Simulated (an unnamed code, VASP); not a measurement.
## NbAs in VASP and in the unnamed code

```
CELL_PARAMETERS angstrom
0.00000 2.90400 2.90400
2.90400 0.00000 2.90400
2.90400 2.90400 0.00000
ATOMIC_POSITIONS crystal
Nb 0.00000 0.00000 0.00000
As 0.25000 0.25000 0.25000
```

Alike in both runs: task relaxation of cell and atoms; functional PBE; k mesh 16 × 16 × 16; occupations gaussian, width 0.1 eV; no spin polarisation.

|  | VASP | unnamed code |
| --- | --- | --- |
| version | VASP 6.6.1 | unnamed code |
| potentials or method | VASP PAW PBE potentials, release 64 (Nb_sv, As) | scalar-relativistic, plane waves, PAW |
| plane-wave cutoff (eV) | 600 | 420 |
| valence electrons in the cell | 18 | 28 |

```csv
,VASP,unnamed code,unnamed code less VASP
"gap on the k mesh at the Fermi level, each at its own relaxed structure (eV)",none,none,-
relaxed volume (Å³/atom),24.58,24.57,-0.015
relaxed length of the cell vector where the two differ most in proportion (Å),4.112,4.111,-0.0008
```

A gap of «none» marks a metal or a gap that the smearing closes. VASP's potentials hold 18 valence electrons a cell and the unnamed code's 28, so a difference there can come from the potentials and not from the codes.

Run times:

|  | VASP | unnamed code |
| --- | --- | --- |
| wall time | not given | 35 s |
| run on | 1 core | 1 thread |
| processor | AMD EPYC 7R43 (Zen 3) | Intel Xeon 6975P-C (Granite Rapids) |
| launch command | `mpirun -np 1 vasp_std > vasp.out` | `dft run input.yaml --threads 1 --pin off --max-ram 2560MiB --backend cpu --events-out ev --progress --plain --runs-dir out` |

Each time is that of a single run on a host shared with other jobs, which can slow it. The unnamed code's time covers its whole relaxation, of 4 steps. The unnamed code was a development build.
